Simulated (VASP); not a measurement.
A run of VASP 6.6.1:

Contents of POSCAR:

```
MgZnTe2
1.0
    4.4327149057      0.0000000000      0.0000000000
    0.0000000000      4.4327149057      0.0000000000
    0.0000000000      0.0000000000      6.3419944409
Mg Te Zn
1 2 1
Direct
    0.0000000000      0.0000000000      0.0000000000
    0.0000000000      0.5000000000      0.2649431994
    0.5000000000      0.0000000000      0.7350568006
    0.5000000000      0.5000000000      0.5000000000
```

The input INCAR.step1:

```
ALGO = Normal ; EDIFF = 1E-8
ENCUT = 500 ; GGA = PE
ISMEAR = 0 ; LASPH = T
LCHARG = F ; LREAL = F
LWAVE = T ; NELM = 80
PREC = Accurate ; SIGMA = 0.01
```

Contents of INCAR.step2:

```
ALGO = Exact ; EDIFF = 1E-8
ENCUT = 500 ; GGA = PE
ISMEAR = 0 ; ISTART = 1
LASPH = T ; LCHARG = F
LOPTICS = T ; LREAL = F
LWAVE = T ; NBANDS = 178
NELM = 1 ; PREC = Accurate
SIGMA = 0.01
```

Contents of INCAR.step3:

```
ALGO = EVGW0 ; EDIFF = 1E-8
ENCUT = 500 ; ENCUTGW = 60.0
GGA = PE ; ISMEAR = 0
ISTART = 1 ; LASPH = T
LCHARG = F ; LREAL = F
LWAVE = F ; NBANDS = 178
NBANDSGW = 21 ; NELMGW = 1
NOMEGA = 48 ; PREC = Accurate
PRECFOCK = Fast ; SIGMA = 0.01
```

KPOINTS

```
k-points
0
Gamma
  2 2 2
```

Potentials or basis: VASP PAW PBE potentials, release 64 (Mg_GW, Te_GW, Zn_GW).

Run with:

```console
$ cat potpaw_PBE.64/Mg_GW/POTCAR potpaw_PBE.64/Te_GW/POTCAR potpaw_PBE.64/Zn_GW/POTCAR > POTCAR
$ cp INCAR.step1 INCAR
$ mpirun -np 1 vasp_std > vasp.out
$ cp INCAR.step2 INCAR
$ mpirun -np 1 vasp_std > vasp.out
$ cp INCAR.step3 INCAR
$ mpirun -np 1 vasp_std > vasp.out
```

Hardware: 1 thread of Intel(R) Xeon(R) Platinum 8259CL CPU @ 2.50GHz (Skylake/Cascade Lake), on a shared host.

Task: How long does it take, and how much memory?

Result: It took 6.3 min on 1 thread of Intel(R) Xeon(R) Platinum 8259CL CPU @ 2.50GHz (Skylake/Cascade Lake), on a shared host, peak memory 1.8 GiB. Counts: k points 6.
